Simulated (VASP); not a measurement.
# Ce2TiN3 (Immm) in VASP: single point with PBE

Aim: the single point of Ce2TiN3 with PBE.

Everything below comes from runs of VASP 6.6.1. Logs are shortened: lines on timing, memory, paths and dates and some standing lists are left out, and cuts for length are marked.

## Step 1: The cell of the first run

The structure is orthorhombic, space group Immm (No. 71). Conventional cell: a = 3.435 Å, b = 3.740 Å, c = 12.427 Å, α = 90.00°, β = 90.00°, γ = 90.00°. Within 3.0 Å of Ce (site symmetry mm2) lie 7 N at 2.31 to 2.55 Å. Ti (site symmetry mmm) has 4 N at 1.87 to 2.06 Å within 2.5 Å. N (site symmetry mmm) has 2 Ti at 1.87 Å and 4 Ce at 2.52 Å within 2.6 Å. Within 2.8 Å of N (site symmetry mm2) lie 1 Ti at 2.06 Å and 5 Ce at 2.31 to 2.55 Å and 2 N at 2.78 Å.

## Step 2: Single point, PBE

The input, INCAR:

```
SYSTEM = Ce2TiN3
  PREC = Accurate
  ENCUT = 520
  EDIFF = 1E-7
  ISMEAR = -1
  SIGMA = 0.1
  LREAL = .FALSE.
  LASPH = .TRUE.
  NELM = 100
  ALGO = Normal
  ISIF = 2
  LWAVE = .FALSE.
  LCHARG = .TRUE.
  GGA = PE
  LELF = .TRUE.
  LVHAR = .TRUE.
  NBANDS = 63
```

The input, KPOINTS:

```
regular mesh
0
G
  5 5 5
  0 0 0
```

The input, POSCAR:

```
Ce2TiN3
1.0
   -1.8700635875     -5.1532298800      6.2137482645
   -3.7401276700      0.0000000000      0.0000001490
    1.8700635875     -1.7177432900     -6.2137482645
Ce Ti N
4 2 6
Direct
    0.6756354664      0.6487272719      0.9730900102
    0.1756354664      0.6487272719      0.4730900102
    0.8243645336      0.3512727281      0.5269099898
    0.3243645336      0.3512727281      0.0269099898
    1.0000000000      0.0000000000      0.0000000000
    0.5000000000      0.0000000000      0.5000000000
    1.0000000000      0.5000000000      0.0000000000
    0.5000000000      0.5000000000      0.5000000000
    0.5828423053      0.8343166569      0.2514756191
    0.0828423053      0.8343166569      0.7514756191
    0.9171576947      0.1656833431      0.2485243809
    0.4171576947      0.1656833431      0.7485243809
```

Potentials or basis: VASP PAW PBE potentials, release 64 (Ce, Ti_sv, N).

Run with:

```sh
$ cat potpaw_PBE.64/Ce/POTCAR potpaw_PBE.64/Ti_sv/POTCAR potpaw_PBE.64/N/POTCAR > POTCAR
$ mpirun -np 1 vasp_std > vasp.out
```

OUTCAR:

```text
SYSTEM = Ce2TiN3
   PREC = Accurate
   ENCUT = 520
   EDIFF = 1E-7
   ISMEAR = -1
   LREAL = .FALSE.
   LASPH = .TRUE.
   NELM = 100
   ISIF = 2
   GGA = PE

 ion  position               nearest neighbor table
   1  0.676  0.649  0.973-   9 2.31
   2  0.176  0.649  0.473-  10 2.31
   3  0.824  0.351  0.527-  11 2.31
   4  0.324  0.351  0.027-  12 2.31
   5  0.000  0.000  0.000-   7 1.87   7 1.87  11 2.06  10 2.06
   6  0.500  0.000  0.500-   8 1.87   8 1.87  12 2.06   9 2.06
   7  0.000  0.500  0.000-   5 1.87   5 1.87
   8  0.500  0.500  0.500-   6 1.87   6 1.87
   9  0.583  0.834  0.251-   6 2.06   1 2.31
  10  0.083  0.834  0.751-   5 2.06   2 2.31
  11  0.917  0.166  0.249-   5 2.06   3 2.31
  12  0.417  0.166  0.749-   6 2.06   4 2.31

  LATTYP: Found a base centered monoclinic cell.
 ALAT       =    12.8936121516
 B/A-ratio  =     0.2900760180
 C/A-ratio  =     0.5328974603
 COS(beta)  =    -0.2664487298

  Lattice vectors:

 A1 = (   1.8700640825,   1.7177432900,   6.2137481155)
 A2 = (  -1.8700635875,   1.7177432900,   6.2137482645)
 A3 = (   0.0000000000,  -6.8709731700,   0.0000000000)

Analysis of symmetry for initial positions (statically):
=====================================================================
 Subroutine PRICEL returns following result:

  LATTYP: Found a body centered orthorhombic cell.
 ALAT       =     3.4354865850
 B/A-ratio  =     1.0886747998
 C/A-ratio  =     3.6173904547

  Lattice vectors:

 A1 = (  -1.8700635875,  -1.7177432950,   6.2137482645)
 A2 = (   1.8700640825,   1.7177432900,   6.2137481155)
 A3 = (  -1.8700640825,   1.7177432950,  -6.2137481155)

   2 primitive cells build up your supercell.

 Routine SETGRP: Setting up the symmetry group for a
 base centered monoclinic supercell.

 Subroutine GETGRP returns: Found  4 space group operations
 (whereof  4 operations were pure point group operations)
 out of a pool of  4 trial point group operations.

The static configuration has the point symmetry C_2h.

Analysis of symmetry for dynamics (positions and initial velocities):
=====================================================================
[... 135 lines left out ...]
   NFREE  =      0    steps in history (QN), initial steepest desc. (CG)
   ISIF   =      2    stress and relaxation
   ISYM   =      2    0-nonsym 1-usesym 2-fastsym
   POTIM  = 0.5000    time-step for ionic-motion
   TEBEG  =    0.0;   TEEND  =   0.0 temperature during run
   PSTRESS=    0.0 pullay stress
   NELECT =     102.0000    total number of electrons
   NUPDOWN=      -1.0000    fix difference up-down
   EMIN   =  10.00;   EMAX   =-10.00  energy-range for DOS
   EFERMI =   0.00;   METHOD = LEGACY
   ISMEAR =    -1;   SIGMA  =   0.10  broadening in eV -4-tet -1-fermi 0-gaus
   EFERMI_NEDOS =   21; number of points for ismear=-14 and -15
   IALGO  =     38    algorithm
   IMIX   =      4    mixing-type and parameters
     AMIX     =   0.40;   BMIX     =  1.00
     AMIX_MAG =   1.60;   BMIX_MAG =  1.00
  volume/ion in A,a.u.               =      13.31        89.80
  Fermi-wavevector in a.u.,A,eV,Ry     =   1.409902  2.664328 27.045964  1.987822
  Thomas-Fermi vector in A             =   2.531910
   LORBIT       =      0    0 simple, 1 ext, 2 COOP (PROOUT), +10 PAW based schemes
   GGA     = PE    functional components
   LHFCALC =     F    Hartree Fock is set to
   AEXX    =    0.0000 exact exchange contribution
   IVDW    =     0    specifies the selected vdW correction
   LEPSILON=     F    determine dielectric tensor
   LRPA    =     F    only Hartree local field effects (RPA)
 non-spin polarized calculation
  energy-cutoff  :      520.00
  volume of cell :      159.68
 maximum number of plane-waves:      4323
 NGX is ok and might be reduce to    64
   NGX = 31   NGY = 13   NGZ = 25

 number of electron     102.0000010 magnetization

 Free energy of the ion-electron system (eV)
  ---------------------------------------------------
  ext. energy  EPLUGINS =         0.00000000
  ---------------------------------------------------
  free energy    TOTEN  =      -106.31713027 eV

  energy without entropy =     -105.93360172  energy(sigma->0) =     -106.12536599

 E-fermi :   9.6076     XC(G=0): -12.1812

 val. band max:        9.5978206716   @ k =   0.2000  -0.0000   0.2000
 cond. band min:       9.6121550146   @ k =   0.4000   0.2000   0.4000
 fundamental gap:      0.0143343430
 Fermi energy:         9.6076145879

 k-point     1 :       0.0000    0.0000    0.0000
  band No.  band energies     occupation
      1     -47.0744      2.00000
      2     -47.0692      2.00000
      3     -24.6916      2.00000
      4     -24.4889      2.00000
      5     -24.4564      2.00000
      6     -24.3914      2.00000
[... 1573 lines left out ...]
     62      10.2628      0.00285
     63      10.2723      0.00259

 [... further k-points ...]

------------------------ aborting loop because EDIFF is reached ----------------------------------------

  FORCE on cell =-STRESS in cart. coord.  units (eV):
  Direction    XX          YY          ZZ          XY          YZ          ZX
  --------------------------------------------------------------------------------------
  -------------------------------------------------------------------------------------
  Total       28.6100228      8.9361618     18.0432542      0.0000000      0.0007240     -0.0000004
  in kB      287.0585305     89.6609380    181.0369069      0.0000000      0.0072646     -0.0000042
  external PRESSURE =     185.9187918 kB  Pullay stress =       0.0000000 kB

 VOLUME and BASIS-vectors are now :
 -----------------------------------------------------------------------------
  energy-cutoff  :      520.00
  volume of cell :      159.68
      direct lattice vectors                 reciprocal lattice vectors
    -1.870063588 -5.153229880  6.213748265     0.000000002 -0.145539791  0.040233365
    -3.740127670  0.000000000  0.000000149    -0.267370555  0.000000000 -0.080466720
     1.870063588 -1.717743290 -6.213748265    -0.000000005 -0.145539791 -0.120700096

 POSITION                                       TOTAL-FORCE (eV/Angst)
 -----------------------------------------------------------------------------------
     -1.87006     -5.15322     -1.84831         0.000000      0.000002      0.018857
     -1.87006     -1.71774     -1.84831         0.000000      0.000002      0.018857
     -1.87006     -5.15324      1.84831        -0.000000     -0.000002     -0.018857
     -1.87006     -1.71775      1.84831        -0.000000     -0.000002     -0.018857
      0.00000      0.00000      0.00000         0.000000      0.000000     -0.000000
      0.00000     -3.43549      0.00000         0.000000      0.000000     -0.000000
     -1.87006      0.00000      0.00000         0.000000      0.000000     -0.000000
     -1.87006     -3.43549      0.00000         0.000000      0.000000     -0.000000
     -3.74013     -3.43549      2.05903        -0.000000      0.000038     -0.001600
     -1.87006     -1.71775     -4.15472        -0.000000      0.000038     -0.001600
     -1.87006     -5.15323      4.15472         0.000000     -0.000038      0.001600
     -0.00000     -3.43548     -2.05903         0.000000     -0.000038      0.001600
 -----------------------------------------------------------------------------------
    total drift:                               -0.000000     -0.000000      0.000000

  FREE ENERGIE OF THE ION-ELECTRON SYSTEM (eV)
  ---------------------------------------------------
  free  energy   TOTEN  =      -106.3171302670 eV

  energy  without entropy=     -105.9336017192  energy(sigma->0) =     -106.12536599
```

OSZICAR:

```text
N       E                     dE             d eps       ncg     rms          rms(c)
DAV:   1     0.132340313185E+04    0.13234E+04   -0.42566E+04  4962   0.213E+03
DAV:   2     0.273516596179E+03   -0.10499E+04   -0.99981E+03  5762   0.498E+02
DAV:   3    -0.551173516326E+02   -0.32863E+03   -0.32045E+03  7226   0.239E+02
[... 13 lines left out ...]
DAV:  60    -0.106317129853E+03   -0.10773E-06   -0.10882E-06  3276   0.300E-04    0.415E-04
DAV:  61    -0.106317129958E+03   -0.10548E-06   -0.10620E-06  3276   0.329E-04    0.430E-04
DAV:  62    -0.106317130059E+03   -0.10028E-06   -0.99351E-07  3276   0.278E-04    0.431E-04
DAV:  63    -0.106317130170E+03   -0.11139E-06   -0.11134E-06  3276   0.301E-04    0.431E-04
DAV:  64    -0.106317130267E+03   -0.97067E-07   -0.95640E-07  3276   0.272E-04
   1 F= -.10631713E+03 E0= -.10612537E+03  d E =-.383529E+00
```

Wall time 50 min (1 thread of AMD EPYC 7R43 (Zen 3), shared host); peak memory 0.45 GiB.

Results:

```yaml
Free_energy: -106.3171 eV
Pressure: 18.6 GPa
Largest_force: 0.019 eV/Å
Band_gap_on_the_k_mesh: zero (bands 51 and 52 overlap by 0.20 eV)
```

Forces in eV/Å, atoms in the order of the input:
```
Ce   0.000  0.000  0.019
Ce   0.000  0.000  0.019
Ce   0.000  0.000 -0.019
Ce   0.000  0.000 -0.019
Ti   0.000  0.000  0.000
Ti   0.000  0.000  0.000
N    0.000  0.000  0.000
N    0.000  0.000  0.000
N    0.000  0.000 -0.002
N    0.000  0.000 -0.002
N    0.000  0.000  0.002
N    0.000  0.000  0.002
```

Caveat: the stress differs along the axes, from 9 to 29 GPa; spin-orbit coupling is left out, which moves the levels of the heavy elements; the run has no spin polarisation; semilocal functionals describe open f shells poorly, which spoils levels, moments and volumes. With open d or f shells a metallic result of PBE can be an artefact of self-interaction; +U or a hybrid may open a gap.
